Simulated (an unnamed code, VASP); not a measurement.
## Zr2Ge2W: VASP beside the unnamed code

```
Zr Ge W
1.0
     3.97815    0.00000    0.00000
    -1.98907    3.44518    0.00000
     0.00000    0.00000    8.59165
Zr Ge W
2 2 1
Direct
  0.00000 0.00000 0.28895
  0.00000 0.00000 0.71105
  0.33333 0.66667 0.50000
  0.66667 0.33333 0.50000
  0.00000 0.00000 0.00000
```

Alike in both runs: functional PBE; k mesh 6 × 6 × 4; occupations gaussian, width 0.1 eV; no spin polarisation.

The unnamed code relaxed the structure, and its values are those at the end. VASP's run is a single point on that final structure, the one shown.

```csv
,VASP,unnamed code
version,VASP 6.6.1,unnamed code
potentials or method,"VASP PAW PBE potentials, release 64 (Zr_sv, Ge_d, W_sv)","scalar-relativistic, plane waves, PAW"
plane-wave cutoff (eV),520,420
valence electrons in the cell,66,66
```

|  | VASP | unnamed code | unnamed code less VASP |
| --- | --- | --- | --- |
| gap on the k mesh at the Fermi level (eV) | none | none | - |
| pressure (GPa) | 0.2 | 0.0 | -0.13 |
| rms of the force components (eV/Å) | 0.015 | 0.001 | -0.0146 |

A gap of «none» marks a metal or a gap that the smearing closes. With one functional, cell and mesh, what is left measures potentials, basis and numerics.

Neither program's run includes spin-orbit coupling.

Time and hardware:

|  | VASP | unnamed code |
| --- | --- | --- |
| wall time | not given | 96 s |
| run on | 1 core | 1 thread |
| processor | Intel Xeon 8259CL | Intel Xeon at 2.5 GHz (Skylake/Cascade Lake) |
| launch command | `mpirun -np 1 vasp_std > vasp.out` | `dft run input.yaml --threads 1 --pin off --max-ram 2560MiB --backend cpu --events-out ev --progress --plain --runs-dir out` |

Each run was timed once on a shared host, so it is rough. The unnamed code's time covers its whole relaxation, of 9 steps. The unnamed code was a development build. These times show the scale of the cost.
